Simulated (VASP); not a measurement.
Input of a VASP 6.6.1 run:

File POSCAR:

```
Cs2HfVCl6
1.0
    0.0000000000      5.1561435400      5.1561435400
    5.1561435400      0.0000000000      5.1561435400
    5.1561435400      5.1561435400      0.0000000000
Cs Hf V Cl
2 1 1 6
Direct
    0.2500000000      0.2500000000      0.2500000000
    0.7500000000      0.7500000000      0.7500000000
    0.5000000000      0.5000000000      0.5000000000
    0.0000000000      0.0000000000      0.0000000000
    0.2313500000      0.7686500000      0.7686500000
    0.7686500000      0.2313500000      0.7686500000
    0.7686500000      0.2313500000      0.2313500000
    0.2313500000      0.7686500000      0.2313500000
    0.7686500000      0.7686500000      0.2313500000
    0.2313500000      0.2313500000      0.7686500000
```

INCAR.step1

```
PREC = Accurate
ENCUT = 520
ISMEAR = -5
SIGMA = 0.1
LREAL = F
LASPH = T
NELM = 100
LMAXMIX = 4
GGA = PE
ALGO = Normal
EDIFF = 1E-4
LWAVE = T
LCHARG = F
```

The input INCAR.step2:

```
PREC = Accurate
ENCUT = 520
EDIFF = 1E-7
ISMEAR = -1
SIGMA = 0.1
LREAL = F
LASPH = T
NELM = 100
ALGO = Normal
ISIF = 2
LWAVE = F
LCHARG = F
LMAXMIX = 4
METAGGA = R2SCAN
LMIXTAU = T
LORBIT = 11
ISTART = 1
```

The input KPOINTS:

```
regular mesh
0
Gamma
  6 6 6
```

Potentials or basis: VASP PAW PBE potentials, release 64 (Cs_sv, Hf_pv, V_sv, Cl).

The run is started by

```bash
$ cat potpaw_PBE.64/Cs_sv/POTCAR potpaw_PBE.64/Hf_pv/POTCAR potpaw_PBE.64/V_sv/POTCAR potpaw_PBE.64/Cl/POTCAR > POTCAR
$ cp INCAR.step1 INCAR
$ mpirun -np 1 vasp_std > vasp.out
$ cp INCAR.step2 INCAR
$ mpirun -np 1 vasp_std > vasp.out
```

Task: What does it give for the largest force?

Result: 1.770 eV/Å.

Task: Predict the pressure.

Result: -2.9 GPa.

Forces on the atoms (eV/Å):
```
Cs   0.000  0.000  0.000
Cs   0.000  0.000  0.000
Hf   0.000  0.000  0.000
V    0.000  0.000  0.000
Cl  -1.770  0.000  0.000
Cl   0.000 -1.770  0.000
Cl   1.770  0.000  0.000
Cl   0.000  1.770  0.000
Cl   0.000  0.000 -1.770
Cl   0.000  0.000  1.770
```

Caveat: the PAW data sets were made with another functional, which shifts forces and pressure a little; an odd number of electrons without spin polarisation forces a metal; a magnetic or distorted state may lie lower; the run has no spin polarisation.

Run time: the r2SCAN single point behind this (10 atoms in its input) needed 22 min on one MPI rank of Intel Xeon Platinum 8259CL (Skylake/Cascade Lake). The host was shared, so the time is rough.
